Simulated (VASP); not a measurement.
# PtS2 in VASP: single point with HSE06

Aim: the single point of PtS2 with HSE06.

Program: VASP 6.6.1. These are calculated values, not measurements. Logs are shortened: lines on timing, memory, paths and dates and some standing lists are left out, and cuts for length are marked.

## 1. The cell of the first run

The cell holds a slab with vacuum, 3 atoms: a = 3.582 Å, b = 3.582 Å, c = 23.540 Å, α = 90.00°, β = 90.00°, γ = 120.00°.

## 2. Single point, HSE06

File POSCAR:

```
PtS2
1.0
    3.5821244920      0.0000000000      0.0000000000
   -1.7910622460      3.1022108095      0.0000000000
    0.0000000000      0.0000000000     23.5400000000
S Pt
2 1
Direct
    0.0000000000      0.0000000000      0.5731656820
    0.3333333333      0.6666666667      0.6764250931
    0.6666666667      0.3333333333      0.6246794288
```

File INCAR.step1:

```
SYSTEM = PtS2
ALGO = Normal
DIPOL = 0.5 0.5 0.625
EDIFF = 1E-5
ENCUT = 400
GGA = PE
GGA_COMPAT = .False.
IDIPOL = 3
ISIF = 2
ISMEAR = 0
LASPH = .True.
LCHARG = .False.
LDIPOL = .True.
LREAL = .False.
LWAVE = .True.
NBANDS = 18
NELM = 120
NELMDL = -8
PREC = Accurate
SIGMA = 0.04
```

File INCAR.step2:

```
SYSTEM = PtS2
ALGO = Normal
DIPOL = 0.5 0.5 0.625
EDIFF = 1E-6
ENCUT = 400
GGA = PE
GGA_COMPAT = .False.
HFSCREEN = 0.2079
IDIPOL = 3
ISIF = 2
ISMEAR = 0
ISTART = 1
LASPH = .True.
LCHARG = .False.
LDIPOL = .True.
LHFCALC = .True.
LREAL = .False.
LWAVE = .False.
NBANDS = 18
NELM = 120
PREC = Accurate
PRECFOCK = Normal
SIGMA = 0.04
```

File KPOINTS:

```
k-points
0
Gamma
  6 6 1
  0 0 0
```

Potentials or basis: VASP PAW PBE potentials, release 64 (S, Pt).

Command:

```
cat potpaw_PBE.64/S/POTCAR potpaw_PBE.64/Pt/POTCAR > POTCAR
cp INCAR.step1 INCAR
mpirun -np 1 vasp_std > vasp.out
cp INCAR.step2 INCAR
mpirun -np 1 vasp_std > vasp.out
```

OUTCAR:

```text
SYSTEM = PtS2
   EDIFF = 1E-6
   ENCUT = 400
   GGA = PE
   HFSCREEN = 0.2079
   ISIF = 2
   ISMEAR = 0
   ISTART = 1
   LASPH = .True.
   LHFCALC = .True.
   LREAL = .False.
   NELM = 120
   PREC = Accurate
   PRECFOCK = Normal

 ion  position               nearest neighbor table
   1  0.000  0.000  0.573-   3 2.40   3 2.40   3 2.40
   2  0.333  0.667  0.676-   3 2.40   3 2.40   3 2.40
   3  0.667  0.333  0.625-   1 2.40   1 2.40   1 2.40   2 2.40   2 2.40   2 2.40

  LATTYP: Found a hexagonal cell.
 ALAT       =     3.5821244920
 C/A-ratio  =     6.5715192346

  Lattice vectors:

 A1 = (   3.5821244920,   0.0000000000,   0.0000000000)
 A2 = (  -1.7910622460,   3.1022108095,   0.0000000000)
 A3 = (   0.0000000000,   0.0000000000,  23.5400000000)

Analysis of symmetry for initial positions (statically):
=====================================================================
 Subroutine PRICEL returns:
 Original cell was already a primitive cell.

 Routine SETGRP: Setting up the symmetry group for a
 hexagonal supercell.

 Subroutine GETGRP returns: Found  6 space group operations
 (whereof  6 operations were pure point group operations)
 out of a pool of 24 trial point group operations.

The static configuration has the point symmetry C_3v.

Analysis of symmetry for dynamics (positions and initial velocities):
=====================================================================
 Subroutine PRICEL returns:
 Original cell was already a primitive cell.

 Routine SETGRP: Setting up the symmetry group for a
 hexagonal supercell.

 Subroutine GETGRP returns: Found  6 space group operations
 (whereof  6 operations were pure point group operations)
 out of a pool of 24 trial point group operations.

The dynamic configuration has the point symmetry C_3v.

 Subroutine INISYM returns: Found  6 space group operations
 (whereof  6 operations are pure point group operations),
 and found     1 'primitive' translations

----------------------------------------------------------------------------------------

                                     Primitive cell

  volume of cell :     261.5884

  direct lattice vectors                    reciprocal lattice vectors
     3.582124492  0.000000000  0.000000000     0.279163944  0.161175378  0.000000000
    -1.791062246  3.102210809  0.000000000     0.000000000  0.322350756  0.000000000
     0.000000000  0.000000000 23.540000000     0.000000000  0.000000000  0.042480884

  length of vectors
     3.582124492  3.582124492 23.540000000     0.322350756  0.322350756  0.042480884

  position of ions in fractional coordinates (direct lattice)
     0.000000000  0.000000000  0.573165682
     0.333333333  0.666666667  0.676425093
     0.666666667  0.333333333  0.624679429

  ion indices of the primitive-cell ions
   primitive index   ion index
                 1           1
                 2           2
                 3           3

----------------------------------------------------------------------------------------

 KPOINTS: k-points

Automatic generation of k-mesh.
 Grid dimensions read from file:
 generate k-points for:    6    6    1

 Generating k-lattice:

  Cartesian coordinates                     Fractional coordinates (reciprocal lattice)
     0.046527324  0.026862563  0.000000000     0.166666667  0.000000000  0.000000000
     0.000000000  0.053725126  0.000000000     0.000000000  0.166666667  0.000000000
     0.000000000  0.000000000  0.042480884     0.000000000  0.000000000  1.000000000

  Length of vectors
     0.053725126  0.053725126  0.042480884

  Shift w.r.t. Gamma in fractional coordinates (k-lattice)
     0.000000000  0.000000000  0.000000000

 Subroutine IBZKPT returns following result:
 ===========================================

 Found      7 irreducible k-points:

 Following reciprocal coordinates:
            Coordinates               Weight
  0.000000  0.000000  0.000000      1.000000
  0.166667 -0.000000  0.000000      6.000000
  0.333333 -0.000000  0.000000      6.000000
  0.500000 -0.000000  0.000000      3.000000
  0.166667  0.166667  0.000000      6.000000
  0.333333  0.166667  0.000000     12.000000
  0.333333  0.333333  0.000000      2.000000
   k-points           NKPTS =      7   k-points in BZ     NKDIM =     36   number of bands    NBANDS=     18
   number of dos      NEDOS =    301   number of ions     NIONS =      3
   total plane-waves  NPLWV =  92160
   dimension x,y,z NGX =    24 NGY =   24 NGZ =  160
   dimension x,y,z NGXF=    48 NGYF=   48 NGZF=  320
   ions per type =               2   1
   NGX,Y,Z   is equivalent  to a cutoff of  11.14, 11.14, 11.30 a.u.
   NGXF,Y,Z  is equivalent  to a cutoff of  22.28, 22.28, 22.60 a.u.
 SYSTEM =  PtS2
   PREC   = accura    normal or accurate (medium, high low for compatibility)
   ISTART =      1    job   : 0-new  1-cont  2-samecut
   ICHARG =      0    charge: 1-file 2-atom 10-const
   ISPIN  =      1    spin polarized calculation?
   LNONCOLLINEAR =      F non collinear calculations
   LSORBIT =      F    spin-orbit coupling
   LASPH  =      T    aspherical Exc in radial PAW
   ENCUT  =  400.0 eV  29.40 Ry    5.42 a.u.   5.84  5.84 38.39*2*pi/ulx,y,z
   NELM   =    120;   NELMIN=  2; NELMDL=  0     # of ELM steps
   EDIFF  = 0.1E-05   stopping-criterion for ELM
   LREAL  =      F    real-space projection
   EDIFFG = 0.1E-04   stopping-criterion for IOM
   NSW    =      0    number of steps for IOM
   IBRION =     -1    ionic relax: 0-MD 1-quasi-New 2-CG
   NFREE  =      0    steps in history (QN), initial steepest desc. (CG)
   ISIF   =      2    stress and relaxation
   ISYM   =      3    0-nonsym 1-usesym 2-fastsym
   POTIM  = 0.5000    time-step for ionic-motion
   TEBEG  =    0.0;   TEEND  =   0.0 temperature during run
   PSTRESS=    0.0 pullay stress
   NELECT =      22.0000    total number of electrons
   NUPDOWN=      -1.0000    fix difference up-down
   EMIN   =  10.00;   EMAX   =-10.00  energy-range for DOS
   EFERMI =   0.00;   METHOD = LEGACY
   ISMEAR =     0;   SIGMA  =   0.04  broadening in eV -4-tet -1-fermi 0-gaus
   EFERMI_NEDOS =   21; number of points for ismear=-14 and -15
   IALGO  =     38    algorithm
   IMIX   =      1    mixing-type and parameters
     AMIX     =   0.40;   BMIX     =  1.00
     AMIX_MAG =   1.60;   BMIX_MAG =  1.00
  volume/ion in A,a.u.               =      87.20       588.43
  Fermi-wavevector in a.u.,A,eV,Ry     =   0.717259  1.355424  6.999667  0.514461
  Thomas-Fermi vector in A             =   1.805893
   LORBIT       =      0    0 simple, 1 ext, 2 COOP (PROOUT), +10 PAW based schemes
   GGA     = PE    functional components
   LHFCALC =     T    Hartree Fock is set to
   PRECFOCK=normal    Normal, Fast or Accurate (Low or Medium for compatibility)
   ENCUT4O =  -1.0   cutoff for four orbital integrals eV
   NKREDX  =     1    reduce k-point grid by
   NKREDY  =     1    reduce k-point grid by
   NKREDZ  =     1    reduce k-point grid by
   AEXX    =    0.2500 exact exchange contribution
   HFSCREEN=    0.2079 screening length (either q_TF or 0.3 A-1)
   HFSCREENC=   0.2079 screening length for correlation (either q_TF or 0.3 A-1)
   ENCUTFOCK=  -1.0 apply spherical cutoff to Coloumb kernel
   IVDW    =     0    specifies the selected vdW correction
   LEPSILON=     F    determine dielectric tensor
   LRPA    =     F    only Hartree local field effects (RPA)
 non-spin polarized calculation
 Gauss-broadening in eV      SIGMA  =   0.04
  energy-cutoff  :      400.00
  volume of cell :      261.59
 maximum number of plane-waves:      4754
 NGX is ok and might be reduce to    24
  NGX = 18; NGY = 18; NGZ =120

 number of electron      22.0000000 magnetization

 dipolmoment           0.000000      0.000000      0.000289 electrons x Angstroem

 Free energy of the ion-electron system (eV)
  ---------------------------------------------------
  ext. energy  EPLUGINS =         0.00000000
  ---------------------------------------------------
  free energy    TOTEN  =       -18.67182064 eV

  energy without entropy =      -18.67182064  energy(sigma->0) =      -18.67182064

 E-fermi :  -4.1862     XC(G=0):  -2.2646

 val. band max:       -4.4407288708   @ k =   0.1667   0.1667   0.0000
 cond. band min:      -1.5870186071   @ k =   0.1667  -0.0000   0.0000
 fundamental gap:      2.8537102637
 Fermi energy:        -4.1862024123

 k-point     1 :       0.0000    0.0000    0.0000
  band No.  band energies     occupation
      1     -19.7924      2.00000
      2     -17.3269      2.00000
      3     -10.5263      2.00000
      4     -10.5263      2.00000
      5     -10.2827      2.00000
      6      -7.9641      2.00000
      7      -7.9641      2.00000
      8      -5.5545      2.00000
      9      -4.9844      2.00000
     10      -4.6259      2.00000
     11      -4.6259      2.00000
     12      -0.3320      0.00000
     13      -0.3320      0.00000
     14       1.8873      0.00000
     15       2.2339      0.00000
     16       2.7149      0.00000
     17       2.7427      0.00000
     18       3.5047      0.00000

 k-point     2 :       0.1667   -0.0000    0.0000
  band No.  band energies     occupation
      1     -19.4317      2.00000
      2     -17.4213      2.00000
      3     -10.4828      2.00000
      4     -10.2841      2.00000
      5      -9.9632      2.00000
      6      -8.4104      2.00000
      7      -8.1811      2.00000
      8      -6.4708      2.00000
      9      -4.6771      2.00000
     10      -4.6305      2.00000
     11      -4.5708      2.00000
     12      -1.5870      0.00000
     13      -0.6600      0.00000
     14       2.5188      0.00000
     15       2.7025      0.00000
     16       3.2238      0.00000
     17       3.5800      0.00000
     18       3.8470      0.00000

 k-point     3 :       0.3333   -0.0000    0.0000
  band No.  band energies     occupation
      1     -18.5643      2.00000
      2     -17.6057      2.00000
      3     -10.6652      2.00000
      4      -9.8951      2.00000
      5      -9.4849      2.00000
      6      -8.9487      2.00000
      7      -8.1245      2.00000
      8      -6.9606      2.00000
      9      -5.8129      2.00000
     10      -5.5025      2.00000
     11      -4.9362      2.00000
     12      -1.4760      0.00000
     13      -0.6822      0.00000
     14       2.3703      0.00000
     15       3.8742      0.00000
     16       3.9369      0.00000
     17       4.4533      0.00000
     18       4.6571      0.00000

 k-point     4 :       0.5000   -0.0000    0.0000
  band No.  band energies     occupation
      1     -18.0384      2.00000
      2     -17.6606      2.00000
      3     -11.4010      2.00000
      4      -9.8341      2.00000
      5      -8.9715      2.00000
      6      -8.4728      2.00000
      7      -7.3628      2.00000
      8      -7.1910      2.00000
      9      -6.6045      2.00000
     10      -6.4881      2.00000
     11      -5.8481      2.00000
     12      -0.7344      0.00000
     13      -0.5252      0.00000
     14       2.2277      0.00000
     15       3.4446      0.00000
     16       5.0105      0.00000
     17       5.5999      0.00000
     18       6.0534      0.00000

 k-point     5 :       0.1667    0.1667    0.0000
  band No.  band energies     occupation
      1     -18.8057      2.00000
      2     -17.5628      2.00000
      3     -10.3011      2.00000
      4     -10.0721      2.00000
      5      -9.6008      2.00000
      6      -8.7822      2.00000
      7      -8.5686      2.00000
      8      -7.0610      2.00000
      9      -5.3321      2.00000
     10      -5.2185      2.00000
     11      -4.4407      2.00000
     12      -1.4762      0.00000
     13      -1.4351      0.00000
     14       3.3828      0.00000
     15       3.3967      0.00000
     16       3.8806      0.00000
     17       4.1326      0.00000
     18       4.5816      0.00000

 k-point     6 :       0.3333    0.1667    0.0000
  band No.  band energies     occupation
      1     -18.0298      2.00000
      2     -17.6884      2.00000
      3     -10.8682      2.00000
      4     -10.0085      2.00000
      5      -9.1805      2.00000
      6      -8.6114      2.00000
      7      -8.2067      2.00000
      8      -7.2476      2.00000
      9      -6.6697      2.00000
     10      -5.9576      2.00000
     11      -5.0884      2.00000
     12      -1.4208      0.00000
     13      -0.8986      0.00000
     14       3.0679      0.00000
     15       4.4448      0.00000
     16       4.9646      0.00000
     17       5.4460      0.00000
     18       5.8074      0.00000

 k-point     7 :       0.3333    0.3333    0.0000
  band No.  band energies     occupation
      1     -17.7369      2.00000
      2     -17.7226      2.00000
      3     -10.2383      2.00000
      4     -10.1213      2.00000
      5     -10.1150      2.00000
      6      -8.2710      2.00000
      7      -8.2622      2.00000
      8      -7.6647      2.00000
      9      -6.7332      2.00000
     10      -5.5439      2.00000
     11      -5.5336      2.00000
     12      -1.4082      0.00000
     13      -1.3951      0.00000
     14       3.7827      0.00000
     15       5.6902      0.00000
     16       5.7005      0.00000
     17       6.0181      0.00000
     18       6.0930      0.00000

------------------------ aborting loop because EDIFF is reached ----------------------------------------

 vacuum level on the upper side and lower side of the slab       (xc-potential included)         0.002        -0.001

  FORCE on cell =-STRESS in cart. coord.  units (eV):
  Direction    XX          YY          ZZ          XY          YZ          ZX
  --------------------------------------------------------------------------------------
  -------------------------------------------------------------------------------------
  Total       -2.0436355     -2.0436355     -0.8051704      0.0000000      0.0000000     -0.0000000
  in kB      -12.5168654    -12.5168654     -4.9315101      0.0000000      0.0000000     -0.0000000
  external PRESSURE =      -9.9884136 kB  Pullay stress =       0.0000000 kB

 VOLUME and BASIS-vectors are now :
 -----------------------------------------------------------------------------
  energy-cutoff  :      400.00
  volume of cell :      261.59
      direct lattice vectors                 reciprocal lattice vectors
     3.582124492  0.000000000  0.000000000     0.279163944  0.161175378  0.000000000
    -1.791062246  3.102210809  0.000000000     0.000000000  0.322350756  0.000000000
     0.000000000  0.000000000 23.540000000     0.000000000  0.000000000  0.042480884

 POSITION                                       TOTAL-FORCE (eV/Angst)
 -----------------------------------------------------------------------------------
      0.00000      0.00000     13.49232        -0.000000     -0.000000      0.289477
     -0.00000      2.06814     15.92305         0.000000      0.000000     -0.345022
      1.79106      1.03407     14.70495         0.000000     -0.000000      0.055546
 -----------------------------------------------------------------------------------
    total drift:                                0.000000     -0.000000      0.000070

  FREE ENERGIE OF THE ION-ELECTRON SYSTEM (eV)
  ---------------------------------------------------
  free  energy   TOTEN  =       -18.6718206376 eV

  energy  without entropy=      -18.6718206376  energy(sigma->0) =      -18.67182064

 vacuum level on the upper side and lower side of the slab         2.564         2.560
```

Wall time 19 min (1 thread of Oxide Virtual Turin-like, shared host); peak memory 0.39 GiB.

What came out:

- Free energy: -18.6718 eV
- Largest force: 0.345 eV/Å
- Band gap on the k mesh: 2.85 eV (least direct gap 2.96 eV)

Forces on the atoms (eV/Å):
```
S    0.000  0.000  0.289
S    0.000  0.000 -0.345
Pt   0.000  0.000  0.056
```

Caveat: the PAW data sets were made with another functional, which shifts forces and pressure a little; spin-orbit coupling is left out, which moves the levels of the heavy elements.
